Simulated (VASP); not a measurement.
# Si2N in VASP: a series of runs

The runs below take Si2N through single point, with PBE.

All numbers are computed with VASP 6.6.1; they aren't measurements. Logs are shortened: lines on timing, memory, paths and dates and some standing lists are left out, and cuts for length are marked.

## (1) The cell of the first run

The cell holds a sheet with vacuum, 3 atoms: a = 4.327 Å, b = 4.327 Å, c = 15.000 Å, α = 90.00°, β = 90.00°, γ = 120.00°.

The cell was generated, and may not be a known phase.

## (2) Single point, PBE, collinear spin, ferromagnetic start

File INCAR:

```
PREC = Accurate ; ENCUT = 520
EDIFF = 1E-6 ; ISMEAR = 0
SIGMA = 0.1 ; LREAL = False
LASPH = True ; NELM = 200
ALGO = Normal ; ISIF = 2
LWAVE = False ; LCHARG = False
ISPIN = 2 ; MAGMOM = 0 0 1
LORBIT = 11 ; LDIPOL = True
IDIPOL = 3 ; DIPOL = 0.5 0.5 0.502
GGA = PE ; NBANDS = 18
GGA_COMPAT = False ; NELMDL = -8
```

File KPOINTS:

```
regular mesh
0
Gamma
  6 6 1
```

File POSCAR:

```
Si2N
1.0
    4.3273490000      0.0000000000      0.0000000000
   -2.1636740000      3.7475940000      0.0000000000
    0.0000000000      0.0000000000     15.0000000000
Si N
2 1
Direct
    0.3333333300      0.6666666700      0.5067769900
    0.6666666700      0.3333333300      0.5067769900
    0.0000000000      0.0000000000      0.4932230100
```

Potentials or basis: VASP PAW PBE potentials, release 64 (Si, N).

The run is started by

```
cat potpaw_PBE.64/Si/POTCAR potpaw_PBE.64/N/POTCAR > POTCAR
mpirun -np 1 vasp_std > vasp.out
```

OUTCAR:

```text
PREC = Accurate
   ENCUT = 520
   EDIFF = 1E-6
   ISMEAR = 0
   LREAL = False
   LASPH = True
   NELM = 200
   ISIF = 2
   ISPIN = 2
   LORBIT = 11
   GGA = PE
   NELMDL = -8

 ion  position               nearest neighbor table
   1  0.333  0.667  0.507-   2 2.50   2 2.50   2 2.50
   2  0.667  0.333  0.507-   1 2.50   1 2.50   1 2.50
   3  0.000  0.000  0.493-

  LATTYP: Found a hexagonal cell.
 ALAT       =     4.3273490000
 C/A-ratio  =     3.4663254570

  Lattice vectors:

 A1 = (   4.3273490000,   0.0000000000,   0.0000000000)
 A2 = (  -2.1636740000,   3.7475940000,   0.0000000000)
 A3 = (   0.0000000000,   0.0000000000,  15.0000000000)

Analysis of symmetry for initial positions (statically):
=====================================================================
 Subroutine PRICEL returns:
 Original cell was already a primitive cell.

 Routine SETGRP: Setting up the symmetry group for a
 hexagonal supercell.

 Subroutine GETGRP returns: Found 12 space group operations
 (whereof 12 operations were pure point group operations)
 out of a pool of 24 trial point group operations.

The static configuration has the point symmetry C_6v.

Analysis of symmetry for dynamics (positions and initial velocities):
=====================================================================
 Subroutine PRICEL returns:
 Original cell was already a primitive cell.

 Routine SETGRP: Setting up the symmetry group for a
 hexagonal supercell.

 Subroutine GETGRP returns: Found 12 space group operations
 (whereof 12 operations were pure point group operations)
 out of a pool of 24 trial point group operations.

The dynamic configuration has the point symmetry C_6v.

Analysis of structural, dynamic, and magnetic symmetry:
=====================================================================
 Subroutine PRICEL returns:
 Original cell was already a primitive cell.

 Routine SETGRP: Setting up the symmetry group for a
 hexagonal supercell.

 Subroutine GETGRP returns: Found 12 space group operations
 (whereof 12 operations were pure point group operations)
 out of a pool of 24 trial point group operations.

The overall configuration has the point symmetry C_6v.

 Subroutine INISYM returns: Found 12 space group operations
 (whereof 12 operations are pure point group operations),
 and found     1 'primitive' translations

----------------------------------------------------------------------------------------

                                     Primitive cell

  volume of cell :     243.2572

  direct lattice vectors                    reciprocal lattice vectors
     4.327349000  0.000000000  0.000000000     0.231088364  0.133418904  0.000000000
    -2.163674000  3.747594000  0.000000000     0.000000000  0.266837870  0.000000000
     0.000000000  0.000000000 15.000000000     0.000000000  0.000000000  0.066666667

  length of vectors
     4.327349000  4.327348607 15.000000000     0.266837846  0.266837870  0.066666667

  position of ions in fractional coordinates (direct lattice)
     0.333333330  0.666666670  0.506776990
     0.666666670  0.333333330  0.506776990
     0.000000000  0.000000000  0.493223010

  ion indices of the primitive-cell ions
   primitive index   ion index
                 1           1
                 2           2
                 3           3

----------------------------------------------------------------------------------------

 KPOINTS: regular mesh

Automatic generation of k-mesh.
 Grid dimensions read from file:
 generate k-points for:    6    6    1

 Generating k-lattice:

  Cartesian coordinates                     Fractional coordinates (reciprocal lattice)
     0.038514727  0.022236484  0.000000000     0.166666667  0.000000000  0.000000000
     0.000000000  0.044472978  0.000000000     0.000000000  0.166666667  0.000000000
     0.000000000  0.000000000  0.066666667     0.000000000  0.000000000  1.000000000

  Length of vectors
     0.044472974  0.044472978  0.066666667

  Shift w.r.t. Gamma in fractional coordinates (k-lattice)
     0.000000000  0.000000000  0.000000000

 Subroutine IBZKPT returns following result:
 ===========================================

 Found      7 irreducible k-points:

 Following reciprocal coordinates:
            Coordinates               Weight
  0.000000  0.000000  0.000000      1.000000
  0.166667 -0.000000  0.000000      6.000000
  0.333333  0.000000  0.000000      6.000000
  0.500000 -0.000000  0.000000      3.000000
  0.166667  0.166667  0.000000      6.000000
  0.333333  0.166667  0.000000     12.000000
  0.333333  0.333333  0.000000      2.000000
   k-points           NKPTS =      7   k-points in BZ     NKDIM =      7   number of bands    NBANDS=     18
   number of dos      NEDOS =    301   number of ions     NIONS =      3
   total plane-waves  NPLWV = 114688
   dimension x,y,z NGX =    32 NGY =   32 NGZ =  112
   dimension x,y,z NGXF=    64 NGYF=   64 NGZF=  224
   ions per type =               2   1
   NGX,Y,Z   is equivalent  to a cutoff of  12.29, 12.29, 12.41 a.u.
   NGXF,Y,Z  is equivalent  to a cutoff of  24.59, 24.59, 24.83 a.u.
 SYSTEM =  unknown system
   PREC   = accura    normal or accurate (medium, high low for compatibility)
   ISTART =      0    job   : 0-new  1-cont  2-samecut
   ICHARG =      2    charge: 1-file 2-atom 10-const
   ISPIN  =      2    spin polarized calculation?
   LNONCOLLINEAR =      F non collinear calculations
   LSORBIT =      F    spin-orbit coupling
   LASPH  =      T    aspherical Exc in radial PAW
   ENCUT  =  520.0 eV  38.22 Ry    6.18 a.u.   8.05  8.05 27.89*2*pi/ulx,y,z
   NELM   =    200;   NELMIN=  2; NELMDL= -8     # of ELM steps
   EDIFF  = 0.1E-05   stopping-criterion for ELM
   LREAL  =      F    real-space projection
   EDIFFG = 0.1E-04   stopping-criterion for IOM
   NSW    =      0    number of steps for IOM
   IBRION =     -1    ionic relax: 0-MD 1-quasi-New 2-CG
   NFREE  =      0    steps in history (QN), initial steepest desc. (CG)
   ISIF   =      2    stress and relaxation
   ISYM   =      2    0-nonsym 1-usesym 2-fastsym
   POTIM  = 0.5000    time-step for ionic-motion
   TEBEG  =    0.0;   TEEND  =   0.0 temperature during run
   PSTRESS=    0.0 pullay stress
   NELECT =      13.0000    total number of electrons
   NUPDOWN=      -1.0000    fix difference up-down
   EMIN   =  10.00;   EMAX   =-10.00  energy-range for DOS
   EFERMI =   0.00;   METHOD = LEGACY
   ISMEAR =     0;   SIGMA  =   0.10  broadening in eV -4-tet -1-fermi 0-gaus
   EFERMI_NEDOS =   21; number of points for ismear=-14 and -15
   IALGO  =     38    algorithm
   IMIX   =      4    mixing-type and parameters
     AMIX     =   0.40;   BMIX     =  1.00
     AMIX_MAG =   1.60;   BMIX_MAG =  1.00
  volume/ion in A,a.u.               =      81.09       547.19
  Fermi-wavevector in a.u.,A,eV,Ry     =   0.616643  1.165287  5.173602  0.380249
  Thomas-Fermi vector in A             =   1.674445
   LORBIT       =     11    0 simple, 1 ext, 2 COOP (PROOUT), +10 PAW based schemes
   GGA     = PE    functional components
   LHFCALC =     F    Hartree Fock is set to
   AEXX    =    0.0000 exact exchange contribution
   IVDW    =     0    specifies the selected vdW correction
   LEPSILON=     F    determine dielectric tensor
   LRPA    =     F    only Hartree local field effects (RPA)
 spin polarized calculation
 Gauss-broadening in eV      SIGMA  =   0.10
  energy-cutoff  :      520.00
  volume of cell :      243.26
 maximum number of plane-waves:      6586
   NGX = 17   NGY = 17   NGZ = 55

 dipolmoment           0.000000      0.000000      0.000539 electrons x Angstroem

 number of electron      13.0000000 magnetization       0.0775636

 dipolmoment           0.000000      0.000000     -0.009433 electrons x Angstroem

 Free energy of the ion-electron system (eV)
  ---------------------------------------------------
  ext. energy  EPLUGINS =         0.00000000
  ---------------------------------------------------
  free energy    TOTEN  =       -13.71795657 eV

  energy without entropy =      -13.70169825  energy(sigma->0) =      -13.70982741

 E-fermi :  -2.8390     XC(G=0):  -2.8451

 val. band max:       -2.8480492703   @ k =   0.3333   0.1667   0.0000
 cond. band min:      -2.5498495443   @ k =   0.3333   0.0000   0.0000
 fundamental gap:      0.2981997260
 Fermi energy:        -2.8390498249

 spin component 1

 k-point     1 :       0.0000    0.0000    0.0000
  band No.  band energies     occupation
      1     -16.6278      1.00000
      2     -10.2198      1.00000
      3      -5.8538      1.00000
      4      -5.8420      1.00000
      5      -5.8420      1.00000
      6      -4.4147      1.00000
[... 10 lines left out ...]
     17       5.1128      0.00000
     18       5.4334      0.00000

 k-point     2 :       0.1667   -0.0000    0.0000
  band No.  band energies     occupation
      1     -16.4816      1.00000
      2     -10.5920      1.00000
      3      -6.7941      1.00000
      4      -6.4887      1.00000
      5      -5.6508      1.00000
      6      -4.6338      1.00000
[... 10 lines left out ...]
     17       5.2755      0.00000
     18       5.4452      0.00000

 k-point     3 :       0.3333    0.0000    0.0000
  band No.  band energies     occupation
      1     -16.1395      1.00000
      2     -11.3244      1.00000
      3      -8.0650      1.00000
      4      -7.1457      1.00000
      5      -5.0357      1.00000
      6      -3.2725      1.00000
[... 55 lines left out ...]
 k-point     6 :       0.3333    0.1667    0.0000
  band No.  band energies     occupation
      1     -15.9415      1.00000
      2     -11.4478      1.00000
      3      -9.5910      1.00000
      4      -5.8076      1.00000
      5      -4.4412      1.00000
      6      -3.2853      1.00000
[... 10 lines left out ...]
     17       5.7729      0.00000
     18       5.8182      0.00000

 k-point     7 :       0.3333    0.3333    0.0000
  band No.  band energies     occupation
      1     -15.8390      1.00000
      2     -10.8875      1.00000
      3     -10.8875      1.00000
      4      -4.5173      1.00000
      5      -3.7075      1.00000
      6      -3.2988      1.00000
[... 10 lines left out ...]
     17       5.5336      0.00000
     18       5.9041      0.00000
 Fermi energy:        -2.8390498249

 spin component 2

 k-point     1 :       0.0000    0.0000    0.0000
  band No.  band energies     occupation
      1     -16.6125      1.00000
      2     -10.1901      1.00000
      3      -5.8301      1.00000
      4      -5.8301      1.00000
      5      -5.8146      1.00000
      6      -4.3948      1.00000
[... 10 lines left out ...]
     17       5.4825      0.00000
     18       5.4825      0.00000

 k-point     2 :       0.1667   -0.0000    0.0000
  band No.  band energies     occupation
      1     -16.4667      1.00000
      2     -10.5639      1.00000
      3      -6.7690      1.00000
      4      -6.4747      1.00000
      5      -5.6129      1.00000
      6      -4.6104      1.00000
[... 10 lines left out ...]
     17       5.3168      0.00000
     18       5.4769      0.00000

 k-point     3 :       0.3333    0.0000    0.0000
  band No.  band energies     occupation
      1     -16.1256      1.00000
      2     -11.2982      1.00000
      3      -8.0346      1.00000
      4      -7.1310      1.00000
      5      -5.0017      1.00000
      6      -3.2525      1.00000
[... 55 lines left out ...]
 k-point     6 :       0.3333    0.1667    0.0000
  band No.  band energies     occupation
      1     -15.9282      1.00000
      2     -11.4218      1.00000
      3      -9.5651      1.00000
      4      -5.7867      1.00000
      5      -4.4150      1.00000
      6      -3.2624      1.00000
[... 10 lines left out ...]
     17       5.7900      0.00000
     18       5.8508      0.00000

 k-point     7 :       0.3333    0.3333    0.0000
  band No.  band energies     occupation
      1     -15.8261      1.00000
      2     -10.8617      1.00000
      3     -10.8617      1.00000
      4      -4.4954      1.00000
      5      -3.6932      1.00000
      6      -3.2743      1.00000
[... 10 lines left out ...]
     17       5.5566      0.00000
     18       5.9659      0.00000

------------------------ aborting loop because EDIFF is reached ----------------------------------------

 vacuum level on the upper side and lower side of the slab       (xc-potential included)        -0.021         0.052

  FORCE on cell =-STRESS in cart. coord.  units (eV):
  Direction    XX          YY          ZZ          XY          YZ          ZX
  --------------------------------------------------------------------------------------
  -------------------------------------------------------------------------------------
  Total       -6.3614248     -6.3614242      0.0226690     -0.0000008      0.0000000      0.0000000
  in kB      -41.8985759    -41.8985722      0.1493058     -0.0000056      0.0000000      0.0000000
  external PRESSURE =     -27.8826141 kB  Pullay stress =       0.0000000 kB

 VOLUME and BASIS-vectors are now :
 -----------------------------------------------------------------------------
  energy-cutoff  :      520.00
  volume of cell :      243.26
      direct lattice vectors                 reciprocal lattice vectors
     4.327349000  0.000000000  0.000000000     0.231088364  0.133418904  0.000000000
    -2.163674000  3.747594000  0.000000000     0.000000000  0.266837870  0.000000000
     0.000000000  0.000000000 15.000000000     0.000000000  0.000000000  0.066666667

 POSITION                                       TOTAL-FORCE (eV/Angst)
 -----------------------------------------------------------------------------------
      0.00000      2.49840      7.60165        -0.000000     -0.000000      0.092689
      2.16367      1.24920      7.60165        -0.000000      0.000000      0.092689
      0.00000      0.00000      7.39835         0.000000     -0.000000     -0.185377
 -----------------------------------------------------------------------------------
    total drift:                               -0.000000     -0.000000      0.000110

  FREE ENERGIE OF THE ION-ELECTRON SYSTEM (eV)
  ---------------------------------------------------
  free  energy   TOTEN  =       -13.7179565656 eV

  energy  without entropy=      -13.7016982547  energy(sigma->0) =      -13.70982741

 vacuum level on the upper side and lower side of the slab         1.977         2.123

 total charge

# of ion       s       p       d       tot
------------------------------------------
    1        0.877   0.620   0.000   1.497
    2        0.877   0.620   0.000   1.497
    3        1.354   2.027   0.000   3.381
--------------------------------------------------
tot          3.108   3.267   0.000   6.375

 magnetization (x)

# of ion       s       p       d       tot
------------------------------------------
    1        0.001   0.009   0.000   0.011
    2        0.001   0.009   0.000   0.011
    3        0.001   0.006   0.000   0.006
--------------------------------------------------
tot          0.003   0.025   0.000   0.028
```

It took 2.2 min on 1 thread of Intel Xeon 8481C, shared host; peak memory 0.43 GiB.

What came out:

```
Free energy                                           : -13.7180 eV
Largest force                                         : 0.185 eV/Å
Net moment                                            : 0.08 μB per cell
Valence electrons inside the program's atomic spheres : Si 1.50; N 3.38
```

Forces in eV/Å, atoms in the order of the input:
```
Si   0.000  0.000  0.093
Si   0.000  0.000  0.093
N    0.000  0.000 -0.185
```

Levels at points of the mesh, in eV from the Fermi level:
Spin up:
```csv
k point,band 4,band 5,band 6,band 7,band 8,band 9,band 10,band 11
"(0.00, 0.00, 0.00)",-3.00,-3.00,-1.58,-1.58,-1.02,1.00,3.76,4.58
"(0.50, 0.00, 0.00)",-4.54,-1.50,-0.61,0.88,1.83,1.89,3.20,6.12
```
Spin down:
| k point | band 5 | band 6 | band 7 | band 8 | band 9 | band 10 |
| --- | --- | --- | --- | --- | --- | --- |
| (0.00, 0.00, 0.00) | -2.98 | -1.56 | -1.56 | -0.98 | 1.03 | 3.78 |
| (0.50, 0.00, 0.00) | -1.48 | -0.56 | 0.91 | 1.84 | 1.95 | 3.23 |

## (3) Single point, PBE, collinear spin, ferromagnetic start

This run uses another cell than the first one.

File INCAR:

```
SYSTEM = Si2N
PREC = Accurate
ENCUT = 520
EDIFF = 1E-6
ISMEAR = 0
SIGMA = 0.1
LREAL = .False.
LASPH = .True.
NELM = 200
ALGO = Normal
ISIF = 2
LWAVE = .False.
LCHARG = .True.
ISPIN = 2
MAGMOM = 0 0 1
LORBIT = 11
LDIPOL = .True.
IDIPOL = 3
DIPOL = 0.5 0.5 0.311
GGA = PE
LELF = .True.
LVHAR = .True.
LVACPOTAV = .True.
NBANDS = 18
GGA_COMPAT = .False.
NELMDL = -8
```

File KPOINTS:

```
Automatic mesh
0
Gamma
  6 6 1
  0 0 0
```

File POSCAR:

```
Si2N
1.0
    3.8933611122     -0.0000002597      0.0000000000
   -1.9466803312      3.3717497591      0.0000000000
    0.0000000000      0.0000000000     24.2066194000
Si N
2 1
Direct
    0.3333333333      0.6666666667      0.3196158548
    0.6666666667      0.3333333333      0.3196158548
    0.0000000000      0.0000000000      0.2944655769
```

Potentials or basis: VASP PAW PBE potentials, release 64 (Si, N).

The run is started by

```
cat potpaw_PBE.64/Si/POTCAR potpaw_PBE.64/N/POTCAR > POTCAR
mpirun -np 1 vasp_std > vasp.out
```

It took 3.6 min on 1 thread of Intel Xeon 8481C, shared host; peak memory 0.55 GiB.

Results (log left out):

| Quantity | Value |
| --- | --- |
| Free energy | -14.6393 eV |
| Largest force | 0.014 eV/Å |
| Net moment | 0.17 μB per cell |
| Site moments | Si +0.02; N +0.05 μB |
| Valence electrons inside the program's atomic spheres | Si 1.62; N 3.46 |

Forces in eV/Å, atoms in the order of the input:
```
Si   0.000  0.000 -0.007
Si   0.000  0.000 -0.007
N    0.000  0.000  0.014
```

Levels at points of the mesh, in eV from the Fermi level:
Spin up:
```tsv
k point	band 5	band 6	band 7	band 8	band 9	band 10
(0.00, 0.00, 0.00)	-3.08	-1.89	-1.89	0.13	1.44	4.04
(0.50, 0.00, 0.00)	-2.02	-1.93	1.54	1.90	2.68	5.06
```
Spin down:
| k point | band 4 | band 5 | band 6 | band 7 | band 8 | band 9 |
| --- | --- | --- | --- | --- | --- | --- |
| (0.00, 0.00, 0.00) | -3.69 | -3.00 | -1.81 | -1.81 | 0.21 | 1.49 |
| (0.50, 0.00, 0.00) | -5.48 | -1.95 | -1.86 | 1.64 | 1.97 | 2.76 |

Caveat: a moment this small can come from the mesh or the smearing.
